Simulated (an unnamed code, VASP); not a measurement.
# Two plane-wave programs on TiO2

INCAR

```
ALGO     = Normal         # electronic algorithm
EDIFF    = 1E-6           # SCF threshold, eV
ENCUT    = 520            # plane-wave cutoff, eV
GGA      = PE             # functional
ISIF     = 2              # what is computed and relaxed
ISMEAR   = 0              # smearing method
IVDW     = 12             # dispersion correction
LASPH    = T              # aspherical terms in the spheres
LCHARG   = F              # write CHGCAR
LDAU     = T              # DFT+U
LDAUJ    = 0 0          
LDAUL    = 2 -1           # shell
LDAUPRINT= 1            
LDAUTYPE = 2            
LDAUU    = 4 0            # U, eV
LMAXMIX  = 4              # l up to which the mixer works
LREAL    = F              # projectors in reciprocal space
LWAVE    = F              # write WAVECAR
NBANDS   = 19             # bands
NELM     = 150            # most SCF steps
PREC     = Accurate       # precision mode
SIGMA    = 0.05           # smearing width, eV
```

The input KPOINTS:

```
k-points
0
Gamma
  12 12 12
```

Contents of POSCAR:

```
TiO2
1.0
    1.4927024606      0.8618121674      4.5723466638
   -1.4927024606      0.8618121674      4.5723466638
    0.0000000000     -1.7236243349      4.5723466638
Ti O
1 2
Direct
    0.0000000000      0.0000000000      0.0000000000
    0.6017580785      0.6017580785      0.6017580785
    0.3982419215      0.3982419215      0.3982419215
```

Input for the unnamed code:

```yaml
crystal:
  lattice:
    - [1.4927024606, 0.8618121674, 4.5723466638]
    - [-1.4927024606, 0.8618121674, 4.5723466638]
    - [0.0, -1.7236243349, 4.5723466638]
  atoms:
    - { symbol: Ti, position: [0.0, 0.0, 0.0] }
    - { symbol: O, position: [0.6017580785, 0.6017580785, 0.6017580785] }
    - { symbol: O, position: [0.3982419215, 0.3982419215, 0.3982419215] }
basis:
  ecutwfc: 520.0
kpoints:
  mp_grid: { grid: [12, 12, 12] }
hamiltonian:
  xc: pbe
  pseudopotentials: { kind: paw, paw: { folder: soft_1 } }
  dispersion: d3bj
  hubbard: { sites: [{ species: Ti, l: d, u_eff: 4.0 }] }
scf:
  occupations: { method: gaussian, width: 0.05 }
output:
  forces: true
  stress: true
  eigenvalues: true
```

Alike in both runs: task single point; functional PBE; dispersion D3(BJ); k mesh 12 × 12 × 12; occupations gaussian, width 0.05 eV; no spin polarisation; Hubbard terms Ti d U = 4.0 eV.

```csv
,VASP,unnamed code
version,VASP 6.6.1,unnamed code
potentials or method,"VASP PAW PBE potentials, release 64 (Ti_sv, O)","scalar-relativistic, plane waves, PAW"
plane-wave cutoff (eV),520,520
valence electrons in the cell,24,24
```

|  | VASP | unnamed code | unnamed code less VASP |
| --- | --- | --- | --- |
| gap on the k mesh at the Fermi level (eV) | 3.03 | 2.95 | -0.082 |
| least direct gap on the mesh (eV) | 3.45 | 3.36 | -0.089 |
| pressure (GPa) | 17.5 | 13.0 | -4.52 |
| traceless stress, the component that is largest in VASP (GPa) | -0.20 | 1.02 | +1.227 |
| rms of the force components (eV/Å) | 0.864 | 0.664 | -0.2003 |

The programs project onto different local orbitals, so the same U acts differently, and such runs can settle in different states. Atom by atom the forces differ by 0.200 eV/Å (rms over components).

Cost of the runs:

|  | unnamed code | VASP |
| --- | --- | --- |
| wall time | 22 s | not given |
| run on | 1 thread | 1 core |
| processor | Arm Neoverse N1 | Intel Xeon 6975P-C (Granite Rapids) |
| launch command | `dft run input.yaml --threads 1 --pin off --max-ram 2048MiB --backend cpu --events-out ev --progress --plain --runs-dir out` | `mpirun -np 1 vasp_std > vasp.out` |

Each run was timed once on a host shared with other jobs, which can slow it. A time includes anything else that the run computed. The unnamed code was a development build.
